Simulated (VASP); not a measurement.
BAs: single point with PBEsol

BAs, a slab with vacuum:

```
B As
1.0
     3.31610    0.00000    0.00000
    -1.65805    2.87183    0.00000
     0.00000    0.00000   21.96000
B As
1 1
Cartesian
  0.0000 1.9146 14.3794
  0.0000 0.0000 14.3461
```

| Property | Result |
| --- | --- |
| Program | VASP 6.6.1 |
| Task | single point |
| Functional | PBEsol |
| Potentials or basis | VASP PAW PBE potentials, release 64 (B, As) |
| Cutoff | 420 eV |
| k mesh | 12 × 12 × 1 |
| Occupations | gaussian, width 0.04 eV |
| Spin | no spin polarisation |
| Dipole correction | yes |
| Further INCAR settings | ALGO = Normal; EDIFF = 1e-06; NBANDS = 11; NELMDL = -8 |

```json
{"Largest force": "0.036 eV/Å", "Band gap on the k mesh": "0.71 eV"}
```

Forces on the atoms (eV/Å):
```
B    0.000  0.000 -0.036
As   0.000  0.000  0.036
```

Levels at points of the mesh, in eV from the valence-band top:
```
           k point  band 2  band 3  band 4  band 5  band 6  band 7
(0.00, 0.00, 0.00)   -4.20   -1.45   -1.45    3.63    4.56    4.69
(0.50, 0.00, 0.00)   -8.43   -3.66   -1.13    1.41    2.70    7.62
```

It took 100 s on 1 thread of Intel Xeon 8259CL (shared host), peak memory 0.27 GiB.

Caveat: semilocal functionals underestimate gaps, and a narrow one can read as zero; the PAW data sets were made with another functional, which shifts forces and pressure a little.
